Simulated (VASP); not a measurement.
# InP (F-43m) in VASP: single point with PBE

Aim: the single point of InP with PBE.

Program: VASP 6.6.1. These are calculated values, not measurements. Logs are shortened: lines on timing, memory, paths and dates and some standing lists are left out, and cuts for length are marked.

## 1. The cell of the first run

Symmetry: F-43m, No. 216, cubic system. Conventional cell: a = 5.960 Å, b = 5.960 Å, c = 5.960 Å, α = 90.00°, β = 90.00°, γ = 90.00°. Within 3.4 Å of In (site symmetry -43m) lie 4 P at 2.58 Å. P (site symmetry -43m) has 4 In at 2.58 Å within 3.4 Å.

## 2. Single point, PBE

Input file INCAR:

```
SYSTEM = InP
PREC = Accurate
ENCUT = 520
EDIFF = 1E-7
ISMEAR = 0
SIGMA = 0.02
LREAL = Auto
LASPH = .True.
NELM = 80
ALGO = Normal
ISIF = 2
LWAVE = .False.
LCHARG = .True.
GGA = PE
LVHAR = .True.
NBANDS = 166
KPAR = 4
```

Input file KPOINTS:

```
Automatic mesh
0
Gamma
  4 4 4
  0.5 0.5 0.5
```

Input file POSCAR:

```
InP
1.0
   -5.9597880289      5.9597880289      5.9597880289
    5.9597880289     -5.9597880289      5.9597880289
    5.9597880289      5.9597880289     -5.9597880289
In P
16 16
Direct
    0.5000000000      0.5000000000      0.0000000000
    0.5000000000      0.7500000000      0.7500000000
    0.5000000000      0.0000000000      0.5000000000
    0.7500000000      0.2500000000      0.0000000000
    0.5000000000      0.2500000000      0.2500000000
    0.7500000000      0.5000000000      0.7500000000
    0.7500000000      0.7500000000      0.5000000000
    0.0000000000      0.0000000000      0.0000000000
    0.7500000000      0.0000000000      0.2500000000
    0.0000000000      0.2500000000      0.7500000000
    0.0000000000      0.5000000000      0.5000000000
    0.2500000000      0.7500000000      0.0000000000
    0.0000000000      0.7500000000      0.2500000000
    0.2500000000      0.0000000000      0.7500000000
    0.2500000000      0.2500000000      0.5000000000
    0.2500000000      0.5000000000      0.2500000000
    0.2500000000      0.5000000000      0.0000000000
    0.2500000000      0.7500000000      0.7500000000
    0.2500000000      0.0000000000      0.5000000000
    0.5000000000      0.2500000000      0.0000000000
    0.2500000000      0.2500000000      0.2500000000
    0.5000000000      0.5000000000      0.7500000000
    0.5000000000      0.7500000000      0.5000000000
    0.7500000000      0.0000000000      0.0000000000
    0.5000000000      0.0000000000      0.2500000000
    0.7500000000      0.2500000000      0.7500000000
    0.7500000000      0.5000000000      0.5000000000
    0.0000000000      0.7500000000      0.0000000000
    0.7500000000      0.7500000000      0.2500000000
    0.0000000000      0.0000000000      0.7500000000
    0.0000000000      0.2500000000      0.5000000000
    0.0000000000      0.5000000000      0.2500000000
```

Potentials or basis: VASP PAW PBE potentials, release 64 (In_d, P).

On the command line:

```bash
$ cat potpaw_PBE.64/In_d/POTCAR potpaw_PBE.64/P/POTCAR > POTCAR
$ mpirun -np 4 vasp_std > vasp.out
```

OUTCAR:

```text
SYSTEM = InP
   PREC = Accurate
   ENCUT = 520
   EDIFF = 1E-7
   ISMEAR = 0
   LREAL = Auto
   LASPH = .True.
   NELM = 80
   ISIF = 2
   GGA = PE

 ion  position               nearest neighbor table
   1  0.500  0.500  0.000-  17 2.58  20 2.58  22 2.58  29 2.58
   2  0.500  0.750  0.750-  18 2.58  22 2.58  23 2.58  24 2.58
   3  0.500  0.000  0.500-  19 2.58  23 2.58  25 2.58  26 2.58
   4  0.750  0.250  0.000-  20 2.58  24 2.58  26 2.58  32 2.58
   5  0.500  0.250  0.250-  20 2.58  21 2.58  25 2.58  27 2.58
   6  0.750  0.500  0.750-  22 2.58  26 2.58  27 2.58  28 2.58
[... 24 lines left out ...]
  31  0.000  0.250  0.500-   9 2.58  10 2.58  11 2.58  15 2.58
  32  0.000  0.500  0.250-   4 2.58  11 2.58  13 2.58  16 2.58

  LATTYP: Found a body centered cubic cell.
 ALAT       =    11.9195760578

  Lattice vectors:

 A1 = (  -5.9597880289,   5.9597880289,   5.9597880289)
 A2 = (   5.9597880289,  -5.9597880289,   5.9597880289)
 A3 = (   5.9597880289,   5.9597880289,  -5.9597880289)

Analysis of symmetry for initial positions (statically):
=====================================================================
 Subroutine PRICEL returns following result:

  LATTYP: Found a face centered cubic cell.
 ALAT       =     5.9597880289

  Lattice vectors:

 A1 = (   2.9798940144,  -2.9798940144,   0.0000000000)
 A2 = (   0.0000000000,  -2.9798940144,  -2.9798940144)
 A3 = (   2.9798940144,   0.0000000000,  -2.9798940144)

  16 primitive cells build up your supercell.

 Routine SETGRP: Setting up the symmetry group for a
 body centered cubic supercell.

 Subroutine GETGRP returns: Found 24 space group operations
 (whereof 24 operations were pure point group operations)
 out of a pool of 48 trial point group operations.

The static configuration has the point symmetry T_d .

Analysis of symmetry for dynamics (positions and initial velocities):
=====================================================================
 Subroutine PRICEL returns following result:

  LATTYP: Found a face centered cubic cell.
 ALAT       =     5.9597880289

  Lattice vectors:

 A1 = (   2.9798940144,  -2.9798940144,   0.0000000000)
 A2 = (   0.0000000000,  -2.9798940144,  -2.9798940144)
 A3 = (   2.9798940144,   0.0000000000,  -2.9798940144)

  16 primitive cells build up your supercell.

 Routine SETGRP: Setting up the symmetry group for a
 body centered cubic supercell.

 Subroutine GETGRP returns: Found 24 space group operations
 (whereof 24 operations were pure point group operations)
 out of a pool of 48 trial point group operations.

The dynamic configuration has the point symmetry T_d .

 Subroutine INISYM returns: Found 24 space group operations
 (whereof 24 operations are pure point group operations),
 and found    16 'primitive' translations

----------------------------------------------------------------------------------------

                                     Primitive cell

  volume of cell :      52.9215

  direct lattice vectors                    reciprocal lattice vectors
     2.979894014 -2.979894014  0.000000000     0.167791202 -0.167791202  0.167791202
     0.000000000 -2.979894014 -2.979894014    -0.167791202 -0.167791202 -0.167791202
     2.979894014  0.000000000 -2.979894014     0.167791202  0.167791202 -0.167791202

  length of vectors
     4.214206530  4.214206530  4.214206530     0.290622888  0.290622888  0.290622888

  position of ions in fractional coordinates (direct lattice)
     0.000000000  1.000000000  1.000000000
     0.250000000  0.250000000  0.250000000

  ion indices of the primitive-cell ions
   primitive index   ion index
                 1           1
                 2          17

----------------------------------------------------------------------------------------

 KPOINTS: Automatic mesh

Automatic generation of k-mesh.
 Grid dimensions read from file:
 generate k-points for:    4    4    4

 Generating k-lattice:

  Cartesian coordinates                     Fractional coordinates (reciprocal lattice)
     0.000000000  0.020973900  0.020973900     0.250000000  0.000000000  0.000000000
     0.020973900  0.000000000  0.020973900     0.000000000  0.250000000  0.000000000
     0.020973900  0.020973900  0.000000000     0.000000000  0.000000000  0.250000000

  Length of vectors
     0.029661574  0.029661574  0.029661574

  Shift w.r.t. Gamma in fractional coordinates (k-lattice)
     0.500000000  0.500000000  0.500000000

 Subroutine IBZKPT returns following result:
 ===========================================

 Found      6 irreducible k-points:

 Following reciprocal coordinates:
            Coordinates               Weight
  0.125000  0.125000  0.125000      8.000000
  0.375000  0.125000  0.125000     12.000000
 -0.125000  0.125000  0.125000      6.000000
 -0.375000  0.375000  0.125000     24.000000
 -0.375000 -0.375000  0.125000      8.000000
 -0.375000  0.375000  0.375000      6.000000
   k-points           NKPTS =      6   k-points in BZ     NKDIM =      6   number of bands    NBANDS=    166
   number of dos      NEDOS =    301   number of ions     NIONS =     32
   total plane-waves  NPLWV = 512000
   dimension x,y,z NGX =    80 NGY =   80 NGZ =   80
   dimension x,y,z NGXF=   160 NGYF=  160 NGZF=  160
   ions per type =              16  16
   NGX,Y,Z   is equivalent  to a cutoff of  12.88, 12.88, 12.88 a.u.
   NGXF,Y,Z  is equivalent  to a cutoff of  25.77, 25.77, 25.77 a.u.
 SYSTEM =  InP
   PREC   = accura    normal or accurate (medium, high low for compatibility)
   ISTART =      0    job   : 0-new  1-cont  2-samecut
   ICHARG =      2    charge: 1-file 2-atom 10-const
   ISPIN  =      1    spin polarized calculation?
   LNONCOLLINEAR =      F non collinear calculations
   LSORBIT =      F    spin-orbit coupling
   LASPH  =      T    aspherical Exc in radial PAW
   ENCUT  =  520.0 eV  38.22 Ry    6.18 a.u.  19.19 19.19 19.19*2*pi/ulx,y,z
   NELM   =     80;   NELMIN=  2; NELMDL= -5     # of ELM steps
   EDIFF  = 0.1E-06   stopping-criterion for ELM
   LREAL  =      T    real-space projection
   EDIFFG = 0.1E-05   stopping-criterion for IOM
   NSW    =      0    number of steps for IOM
   IBRION =     -1    ionic relax: 0-MD 1-quasi-New 2-CG
   NFREE  =      0    steps in history (QN), initial steepest desc. (CG)
   ISIF   =      2    stress and relaxation
   ISYM   =      2    0-nonsym 1-usesym 2-fastsym
   POTIM  = 0.5000    time-step for ionic-motion
   TEBEG  =    0.0;   TEEND  =   0.0 temperature during run
   PSTRESS=    0.0 pullay stress
   NELECT =     288.0000    total number of electrons
   NUPDOWN=      -1.0000    fix difference up-down
   EMIN   =  10.00;   EMAX   =-10.00  energy-range for DOS
   EFERMI =   0.00;   METHOD = LEGACY
   ISMEAR =     0;   SIGMA  =   0.02  broadening in eV -4-tet -1-fermi 0-gaus
   EFERMI_NEDOS =   21; number of points for ismear=-14 and -15
   IALGO  =     38    algorithm
   IMIX   =      4    mixing-type and parameters
     AMIX     =   0.40;   BMIX     =  1.00
     AMIX_MAG =   1.60;   BMIX_MAG =  1.00
  volume/ion in A,a.u.               =      26.46       178.57
  Fermi-wavevector in a.u.,A,eV,Ry     =   1.142760  2.159502 17.767839  1.305899
  Thomas-Fermi vector in A             =   2.279457
   LORBIT       =      0    0 simple, 1 ext, 2 COOP (PROOUT), +10 PAW based schemes
   GGA     = PE    functional components
   LHFCALC =     F    Hartree Fock is set to
   AEXX    =    0.0000 exact exchange contribution
   IVDW    =     0    specifies the selected vdW correction
   LEPSILON=     F    determine dielectric tensor
   LRPA    =     F    only Hartree local field effects (RPA)
 non-spin polarized calculation
 Gauss-broadening in eV      SIGMA  =   0.02
  energy-cutoff  :      520.00
  volume of cell :      846.74
 maximum number of plane-waves:     22825
 NGX is ok and might be reduce to    80

 number of electron     288.0000031 magnetization

 Free energy of the ion-electron system (eV)
  ---------------------------------------------------
  ext. energy  EPLUGINS =         0.00000000
  ---------------------------------------------------
  free energy    TOTEN  =      -134.57208091 eV

  energy without entropy =     -134.57208091  energy(sigma->0) =     -134.57208091

 E-fermi :   4.6446     XC(G=0):  -9.0627

 val. band max:        4.5191347951   @ k =  -0.1250   0.1250   0.1250
 cond. band min:       5.7947635061   @ k =  -0.1250   0.1250   0.1250
 fundamental gap:      1.2756287110
 Fermi energy:         4.6445963507

 k-point     1 :       0.1250    0.1250    0.1250
  band No.  band energies     occupation
      1      -9.5829      2.00000
      2      -9.5829      2.00000
      3      -9.5829      2.00000
      4      -9.5504      2.00000
      5      -9.5504      2.00000
      6      -9.5504      2.00000
[... 148 lines left out ...]
    155       7.5677      0.00000
    156       7.5677      0.00000

 k-point     2 :       0.3750    0.1250    0.1250
  band No.  band energies     occupation
      1      -9.5672      2.00000
      2      -9.5672      2.00000
      3      -9.5626      2.00000
      4      -9.5626      2.00000
      5      -9.5626      2.00000
      6      -9.5626      2.00000
[... 148 lines left out ...]
    155       7.2784      0.00000
    156       7.2784      0.00000

 k-point     3 :      -0.1250    0.1250    0.1250
  band No.  band energies     occupation
      1      -9.5911      2.00000
      2      -9.5911      2.00000
      3      -9.5897      2.00000
      4      -9.5441      2.00000
      5      -9.5441      2.00000
      6      -9.5441      2.00000
[... 148 lines left out ...]
    155       7.3618      0.00000
    156       7.6067      0.00000

 k-point     4 :      -0.3750    0.3750    0.1250
  band No.  band energies     occupation
      1      -9.5785      2.00000
      2      -9.5772      2.00000
      3      -9.5721      2.00000
      4      -9.5610      2.00000
      5      -9.5572      2.00000
      6      -9.5536      2.00000
[... 148 lines left out ...]
    155       7.3998      0.00000
    156       7.4244      0.00000

 k-point     5 :      -0.3750   -0.3750    0.1250
  band No.  band energies     occupation
      1      -9.5649      2.00000
      2      -9.5649      2.00000
      3      -9.5649      2.00000
      4      -9.5649      2.00000
      5      -9.5649      2.00000
      6      -9.5649      2.00000
[... 148 lines left out ...]
    155       7.7979      0.00000
    156       7.7979      0.00000

 k-point     6 :      -0.3750    0.3750    0.3750
  band No.  band energies     occupation
      1      -9.5706      2.00000
      2      -9.5706      2.00000
      3      -9.5629      2.00000
      4      -9.5629      2.00000
      5      -9.5629      2.00000
      6      -9.5629      2.00000
[... 148 lines left out ...]
    155       7.5401      0.00000
    156       7.6700      0.00000
 [bands above 156 left out]

------------------------ aborting loop because EDIFF is reached ----------------------------------------

  FORCE on cell =-STRESS in cart. coord.  units (eV):
  Direction    XX          YY          ZZ          XY          YZ          ZX
  --------------------------------------------------------------------------------------
  -------------------------------------------------------------------------------------
  Total        0.1887436      0.1887436      0.1887436     -0.0000000     -0.0000000     -0.0000000
  in kB        0.3571333      0.3571333      0.3571333     -0.0000000     -0.0000000     -0.0000000
  external PRESSURE =       0.3571333 kB  Pullay stress =       0.0000000 kB

 VOLUME and BASIS-vectors are now :
 -----------------------------------------------------------------------------
  energy-cutoff  :      520.00
  volume of cell :      846.74
      direct lattice vectors                 reciprocal lattice vectors
    -5.959788029  5.959788029  5.959788029     0.000000000  0.083895601  0.083895601
     5.959788029 -5.959788029  5.959788029     0.083895601  0.000000000  0.083895601
     5.959788029  5.959788029 -5.959788029     0.083895601  0.083895601  0.000000000

 POSITION                                       TOTAL-FORCE (eV/Angst)
 -----------------------------------------------------------------------------------
      0.00000      0.00000      5.95979         0.000000      0.000000      0.000000
      5.95979      2.97989      2.97989         0.000000      0.000000      0.000000
      0.00000      5.95979      0.00000         0.000000      0.000000      0.000000
     -2.97989      2.97989      5.95979         0.000000      0.000000      0.000000
      0.00000      2.97989      2.97989         0.000000      0.000000      0.000000
      2.97989      5.95979      2.97989         0.000000      0.000000      0.000000
[... 24 lines left out ...]
      4.46984      1.48995     -1.48995        -0.000000     -0.000000     -0.000000
      4.46984     -1.48995      1.48995        -0.000000     -0.000000     -0.000000
 -----------------------------------------------------------------------------------
    total drift:                                0.000032      0.000032      0.000033

  FREE ENERGIE OF THE ION-ELECTRON SYSTEM (eV)
  ---------------------------------------------------
  free  energy   TOTEN  =      -134.5720809149 eV

  energy  without entropy=     -134.5720809149  energy(sigma->0) =     -134.57208091
```

Run time: 12 min. Hardware: 4 MPI ranks of Intel Xeon 6975P-C (Granite Rapids), shared host; peak memory 1.3 GiB.

What came out:

```yaml
Free_energy: -134.5721 eV
Pressure: 0.0 GPa
Band_gap_on_the_k_mesh: 1.28 eV
```

Caveat: spin-orbit coupling is left out, which moves the levels of the heavy elements; a shifted mesh leaves out Γ, where band edges can lie. A k mesh can miss the band edges.
